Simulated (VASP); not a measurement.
# Ta (Cmcm) in VASP: further runs

The runs below take Ta through single point, with LDA.

Everything below comes from runs of VASP 6.6.1. Logs are shortened: lines on timing, memory, paths and dates and some standing lists are left out, and cuts for length are marked.

### 1 The cell of the first run

It takes space group Cmcm (No. 63, orthorhombic). The conventional cell has a = 3.303 Å, b = 4.671 Å, c = 4.671 Å, α = 90.00°, β = 90.00°, γ = 90.00°. Ta (site symmetry m2m) has 14 Ta at 2.86 to 3.48 Å within 3.8 Å.

### 2 Single point, LDA (atoms displaced along a vibrational mode)

INCAR

```
SYSTEM = Ta
ALGO     = Fast           ! electronic algorithm
EDIFF    = 1E-7           ! SCF threshold, eV
ENCUT    = 520            ! plane-wave cutoff, eV
ISIF     = 2              ! what is computed and relaxed
ISMEAR   = 0              ! smearing method
LASPH    = .TRUE.         ! aspherical terms in the spheres
LCHARG   = .FALSE.        ! write CHGCAR
LREAL    = .FALSE.        ! projectors in reciprocal space
LWAVE    = .FALSE.        ! write WAVECAR
NBANDS   = 18             ! bands
NELM     = 100            ! most SCF steps
PREC     = Accurate       ! precision mode
SIGMA    = 0.15           ! smearing width, eV
```

KPOINTS

```
k-points
0
G
  18 18 10
  0 0 0
```

POSCAR

```
Ta
1.0
   -1.6512800000      1.6512800000      1.6512800000
    1.6512800000     -1.6512800000      1.6512800000
    3.3025600000      3.3025600000      0.0000000000
Ta
2
Direct
   -0.0256930423      0.0256930423      0.0000000000
    0.5256930423      0.4743069577      0.5000000000
```

Potentials or basis: VASP PAW LDA potentials, release 64 (Ta_pv).

The run is started by

```bash
cat potpaw_LDA.64/Ta_pv/POTCAR > POTCAR
mpirun -np 1 vasp_std > vasp.out
```

OUTCAR:

```text
SYSTEM = Ta
   EDIFF = 1E-7
   ENCUT = 520
   ISIF = 2
   ISMEAR = 0
   LASPH = .TRUE.
   LREAL = .FALSE.
   NELM = 100
   PREC = Accurate

 ion  position               nearest neighbor table
   1  0.974  0.026  0.000-   2 2.87   2 2.87   2 2.87   2 2.87   2 3.14   2 3.14   2 3.48   2 3.48

   2  0.526  0.474  0.500-   1 2.87   1 2.87   1 2.87   1 2.87   1 3.14   1 3.14   1 3.48   1 3.48

  LATTYP: Found a base centered orthorhombic cell.
 ALAT       =     3.3025600000
 B/A-ratio  =     1.4142135624
 C/A-ratio  =     1.4142135624

  Lattice vectors:

 A1 = (  -1.6512800000,   1.6512800000,   1.6512800000)
 A2 = (   1.6512800000,  -1.6512800000,   1.6512800000)
 A3 = (   3.3025600000,   3.3025600000,   0.0000000000)

Analysis of symmetry for initial positions (statically):
=====================================================================
 Subroutine PRICEL returns:
 Original cell was already a primitive cell.

 Routine SETGRP: Setting up the symmetry group for a
 base centered orthorhombic supercell.

 Subroutine GETGRP returns: Found  8 space group operations
 (whereof  4 operations were pure point group operations)
 out of a pool of  8 trial point group operations.

The static configuration has the point symmetry C_2v.
 The point group associated with its full space group is D_2h.

Analysis of symmetry for dynamics (positions and initial velocities):
=====================================================================
 Subroutine PRICEL returns:
 Original cell was already a primitive cell.

 Routine SETGRP: Setting up the symmetry group for a
 base centered orthorhombic supercell.

 Subroutine GETGRP returns: Found  8 space group operations
 (whereof  4 operations were pure point group operations)
 out of a pool of  8 trial point group operations.

The dynamic configuration has the point symmetry C_2v.
 The point group associated with its full space group is D_2h.

 Subroutine INISYM returns: Found  8 space group operations
 (whereof  4 operations are pure point group operations),
 and found     1 'primitive' translations

----------------------------------------------------------------------------------------

                                     Primitive cell

  volume of cell :      36.0207

  direct lattice vectors                    reciprocal lattice vectors
    -1.651280000  1.651280000  1.651280000    -0.151397704  0.151397704  0.302795407
     1.651280000 -1.651280000  1.651280000     0.151397704 -0.151397704  0.302795407
     3.302560000  3.302560000  0.000000000     0.151397704  0.151397704  0.000000000
[... 80 lines left out ...]
   LSORBIT =      F    spin-orbit coupling
   LASPH  =      T    aspherical Exc in radial PAW
   ENCUT  =  520.0 eV  38.22 Ry    6.18 a.u.   5.32  5.32  8.68*2*pi/ulx,y,z
   NELM   =    100;   NELMIN=  2; NELMDL= -5     # of ELM steps
   EDIFF  = 0.1E-06   stopping-criterion for ELM
   LREAL  =      F    real-space projection
   EDIFFG = 0.1E-05   stopping-criterion for IOM
   NSW    =      0    number of steps for IOM
   IBRION =     -1    ionic relax: 0-MD 1-quasi-New 2-CG
   NFREE  =      0    steps in history (QN), initial steepest desc. (CG)
   ISIF   =      2    stress and relaxation
   ISYM   =      2    0-nonsym 1-usesym 2-fastsym
   POTIM  = 0.5000    time-step for ionic-motion
   TEBEG  =    0.0;   TEEND  =   0.0 temperature during run
   PSTRESS=    0.0 pullay stress
   NELECT =      22.0000    total number of electrons
   NUPDOWN=      -1.0000    fix difference up-down
   EMIN   =  10.00;   EMAX   =-10.00  energy-range for DOS
   EFERMI =   0.00;   METHOD = LEGACY
   ISMEAR =     0;   SIGMA  =   0.15  broadening in eV -4-tet -1-fermi 0-gaus
   EFERMI_NEDOS =   21; number of points for ismear=-14 and -15
   IALGO  =     68    algorithm
   IMIX   =      4    mixing-type and parameters
     AMIX     =   0.40;   BMIX     =  1.00
     AMIX_MAG =   1.60;   BMIX_MAG =  1.00
  volume/ion in A,a.u.               =      18.01       121.54
  Fermi-wavevector in a.u.,A,eV,Ry     =   1.388988  2.624806 26.249534  1.929286
  Thomas-Fermi vector in A             =   2.513061
   LORBIT       =      0    0 simple, 1 ext, 2 COOP (PROOUT), +10 PAW based schemes
   GGA     = CA    functional components
   LHFCALC =     F    Hartree Fock is set to
   AEXX    =    0.0000 exact exchange contribution
   IVDW    =     0    specifies the selected vdW correction
   LEPSILON=     F    determine dielectric tensor
   LRPA    =     F    only Hartree local field effects (RPA)
 non-spin polarized calculation
 RMM-DIIS sequential band-by-band and
 Gauss-broadening in eV      SIGMA  =   0.15
  energy-cutoff  :      520.00
  volume of cell :       36.02
 maximum number of plane-waves:       992
 NGX is ok and might be reduce to    24

 number of electron      22.0000001 magnetization

 Free energy of the ion-electron system (eV)
  ---------------------------------------------------
  ext. energy  EPLUGINS =         0.00000000
  ---------------------------------------------------
  free energy    TOTEN  =       -25.55632899 eV

  energy without entropy =      -25.52504686  energy(sigma->0) =      -25.54068793

 E-fermi :   5.4976     XC(G=0): -12.7945

 val. band max:        5.4967765805   @ k =   0.1111   0.1111   0.2000
 cond. band min:       5.4978295336   @ k =   0.2778  -0.0000   0.1000
 fundamental gap:      0.0010529530
 Fermi energy:         5.4975890296

 k-point     1 :       0.0000    0.0000    0.0000
  band No.  band energies     occupation
      1     -28.6863      2.00000
      2     -27.8706      2.00000
      3     -27.5191      2.00000
      4     -27.5056      2.00000
      5     -27.4909      2.00000
      6     -27.4840      2.00000
[... 481 lines left out ...]
      5     -27.5524      2.00000
      6     -27.5259      2.00000
[... 10 lines left out ...]
     17      11.0792      0.00000
     18      14.6602      0.00000

 [... further k-points ...]
[... 5 lines left out ...]
  --------------------------------------------------------------------------------------
  -------------------------------------------------------------------------------------
  Total       -1.7133746     -1.7133746     -1.6836190      0.0562723     -0.0000000      0.0000000
  in kB      -76.2097879    -76.2097879    -74.8862810      2.5029551     -0.0000000      0.0000000
  external PRESSURE =     -75.7686189 kB  Pullay stress =       0.0000000 kB

 VOLUME and BASIS-vectors are now :
 -----------------------------------------------------------------------------
  energy-cutoff  :      520.00
  volume of cell :       36.02
      direct lattice vectors                 reciprocal lattice vectors
    -1.651280000  1.651280000  1.651280000    -0.151397704  0.151397704  0.302795407
     1.651280000 -1.651280000  1.651280000     0.151397704 -0.151397704  0.302795407
     3.302560000  3.302560000  0.000000000     0.151397704  0.151397704  0.000000000

 POSITION                                       TOTAL-FORCE (eV/Angst)
 -----------------------------------------------------------------------------------
     -1.56643      1.56643      1.65128        -0.431610      0.431610      0.000000
      1.56643      1.73613      1.65128         0.431610     -0.431610      0.000000
 -----------------------------------------------------------------------------------
    total drift:                               -0.000000      0.000000     -0.000000

  FREE ENERGIE OF THE ION-ELECTRON SYSTEM (eV)
  ---------------------------------------------------
  free  energy   TOTEN  =       -25.5563289902 eV

  energy  without entropy=      -25.5250468599  energy(sigma->0) =      -25.54068793
```

stdout:

```text
POSCAR found type information on POSCAR Ta
 POSCAR found :  1 types and       2 ions
 scaLAPACK will be used
 LDA part: xc-table for (Slater(with rela. corr.)+CA(PZ))
 , standard interpolation
 POSCAR, INCAR and KPOINTS ok, starting setup
 FFT: planning ... GRIDC
 FFT: planning ... GRID_SOFT
 FFT: planning ... GRID
 WAVECAR not read
 entering main loop
WARNING in EDDRMM: call to ZHEGV failed, returncode =   6  3     17
WARNING in EDDRMM: call to ZHEGV failed, returncode =   8  4     17
```

Run time: 3 min. Hardware: 1 thread of Oxide Virtual Turin-like, shared host; peak memory 0.34 GiB.

What came out:

```yaml
Free_energy: -25.5563 eV
Pressure: -7.6 GPa
Largest_force: 0.610 eV/Å
Band_gap_on_the_k_mesh: zero (bands 11 and 12 overlap by 2.75 eV)
```

Forces on the atoms (eV/Å):
```
Ta  -0.432  0.432  0.000
Ta   0.432 -0.432  0.000
```

Caveat: the cell differs from its parent crystal (atoms displaced along a vibrational mode); the cell stands under tension; spin-orbit coupling is left out, which moves the levels of the heavy elements.

### 3 Single point, LDA (atoms displaced along a vibrational mode)

INCAR

```
  PREC = Accurate
  ENCUT = 520
  EDIFF = 1E-6
  ISMEAR = 0
  SIGMA = 0.15
  LREAL = False
  LASPH = True
  NELM = 80
  ALGO = Fast
  ISIF = 2
  LWAVE = False
  LCHARG = True
  GGA = CA
  LELF = True
  LVHAR = True
  NBANDS = 18
```

KPOINTS

```
Automatic mesh
0
Gamma
  18 18 10
```

POSCAR

```
Ta
1.0
   -1.6512800000      1.6512800000      1.6512800000
    1.6512800000     -1.6512800000      1.6512800000
    3.3025600000      3.3025600000      0.0000000000
Ta
2
Direct
    0.0192697817     -0.0192697817      0.0000000000
    0.4807302183      0.5192697817      0.5000000000
```

Potentials or basis: VASP PAW LDA potentials, release 64 (Ta_pv).

The run is started by

```bash
cat potpaw_LDA.64/Ta_pv/POTCAR > POTCAR
mpirun -np 1 vasp_std > vasp.out
```

Run time: 3.3 min. Hardware: 1 thread of Oxide Virtual Turin-like, shared host; peak memory 0.34 GiB.

Results (log left out):

```
Free energy            : -25.5891 eV
Pressure               : -8.0 GPa
Largest force          : 0.478 eV/Å
Band gap on the k mesh : zero (bands 11 and 12 overlap by 2.86 eV)
```

Forces in eV/Å, atoms in the order of the input:
```
Ta   0.338 -0.338  0.000
Ta  -0.338  0.338  0.000
```

Stress tensor (GPa, compression positive):
```
-8.00  0.17  0.00
 0.17 -8.00  0.00
 0.00  0.00 -7.86
```

Levels at points of the mesh, in eV from the Fermi level:
| k point | band 8 | band 9 | band 10 | band 11 | band 12 | band 13 | band 14 | band 15 |
| --- | --- | --- | --- | --- | --- | --- | --- | --- |
| (0.00, 0.00, 0.00) | -4.43 | -1.62 | 0.56 | 0.69 | 0.69 | 1.68 | 3.68 | 3.75 |
| (0.50, 0.00, 0.00) | -3.14 | -1.88 | -1.07 | -0.87 | -0.18 | 2.69 | 4.40 | 4.59 |
| (0.50, 0.50, 0.00) | -3.87 | -3.83 | -1.62 | 1.59 | 3.68 | 4.36 | 6.69 | 6.78 |
| (0.00, 0.00, 0.50) | -5.61 | -0.71 | -0.71 | -0.16 | -0.16 | 3.00 | 3.00 | 3.31 |
| (0.50, 0.00, 0.50) | -4.41 | -1.61 | -1.61 | 1.67 | 1.67 | 3.67 | 3.67 | 4.76 |
| (0.50, 0.50, 0.50) | -3.11 | -1.87 | -1.87 | 1.03 | 1.03 | 1.73 | 1.73 | 7.19 |

Caveat: the cell differs from its parent crystal (atoms displaced along a vibrational mode); the cell stands under tension; spin-orbit coupling is left out, which moves the levels of the heavy elements.

### 4 Single point, LDA (atoms displaced along a vibrational mode)

INCAR

```
  ALGO = Fast
  EDIFF = 1E-6
  ENCUT = 520
  GGA = CA
  ISIF = 2
  ISMEAR = 0
  LASPH = T
  LCHARG = F
  LREAL = F
  LWAVE = F
  NBANDS = 18
  NELM = 80
  PREC = Accurate
  SIGMA = 0.15
```

KPOINTS

```
k-points
0
Gamma
  18 18 10
```

POSCAR

```
Ta
1.0
   -1.6512800000      1.6512800000      1.6512800000
    1.6512800000     -1.6512800000      1.6512800000
    3.3025600000      3.3025600000      0.0000000000
Ta
2
Direct
    0.0224814120     -0.0224814120      0.0000000000
    0.4775185880      0.5224814120      0.5000000000
```

The run is started by

```bash
cat potpaw_LDA.64/Ta_pv/POTCAR > POTCAR
mpirun -np 1 vasp_std > vasp.out
```

Run time: 3.2 min. Hardware: 1 thread of Oxide Virtual Turin-like, shared host; peak memory 0.34 GiB.

It converged, with:

| Property | Result |
| --- | --- |
| Free energy | -25.5737 eV |
| Pressure | -7.8 GPa |
| Largest force | 0.547 eV/Å |
| Band gap on the k mesh | zero (bands 11 and 12 overlap by 2.81 eV) |

Forces on the atoms (eV/Å):
```
Ta   0.387 -0.387  0.000
Ta  -0.387  0.387  0.000
```

Stress tensor (GPa, compression positive):
```
-7.84  0.20  0.00
 0.20 -7.84  0.00
 0.00  0.00 -7.69
```

Levels at points of the mesh, in eV from the Fermi level:
| k point | band 7 | band 8 | band 9 | band 10 | band 11 | band 12 | band 13 | band 14 | band 15 | band 16 |
| --- | --- | --- | --- | --- | --- | --- | --- | --- | --- | --- |
| (0.00, 0.00, 0.00) | -7.92 | -4.45 | -1.63 | 0.53 | 0.70 | 0.70 | 1.67 | 3.64 | 3.69 | 3.77 |
| (0.50, 0.00, 0.00) | -3.27 | -3.17 | -1.96 | -1.02 | -0.92 | -0.12 | 2.56 | 4.54 | 4.55 | 4.77 |
| (0.50, 0.50, 0.00) | -4.39 | -3.89 | -3.82 | -1.63 | 1.54 | 3.64 | 4.21 | 6.66 | 6.78 | 6.87 |
| (0.00, 0.00, 0.50) | -5.62 | -5.62 | -0.74 | -0.74 | -0.17 | -0.17 | 2.91 | 2.91 | 3.33 | 3.33 |
| (0.50, 0.00, 0.50) | -4.43 | -4.43 | -1.62 | -1.62 | 1.64 | 1.64 | 3.62 | 3.62 | 4.75 | 4.75 |
| (0.50, 0.50, 0.50) | -3.16 | -3.16 | -1.87 | -1.87 | 1.02 | 1.02 | 1.74 | 1.74 | 7.17 | 7.17 |

Caveat: the cell differs from its parent crystal (atoms displaced along a vibrational mode); the cell stands under tension; spin-orbit coupling is left out, which moves the levels of the heavy elements.

### 5 Overview

| cell | further INCAR settings | gap on the mesh (eV) | pressure (GPa) | largest force (eV/Å) |
| --- | --- | --- | --- | --- |
| as given, atomic positions A | ALGO = Fast; EDIFF = 1e-07; NBANDS = 18 | none | -7.6 | 0.61 |
| as given, atomic positions B | ALGO = Fast; EDIFF = 1e-06; NBANDS = 18 | none | -8.0 | 0.48 |
| as given, atomic positions C | ALGO = Fast; EDIFF = 1e-06; NBANDS = 18 | none | -7.8 | 0.55 |

Alike in all rows: task single point; level LDA; potentials or basis VASP PAW LDA potentials, release 64 (Ta_pv); no spin polarisation; k mesh 18 × 18 × 10; cutoff (eV) 520; smearing gaussian 0.15 eV.

Caveats: the cell stands under tension; spin-orbit coupling is left out, which moves the levels of the heavy elements.

Absolute energies hang on the potentials; compare differences alone.
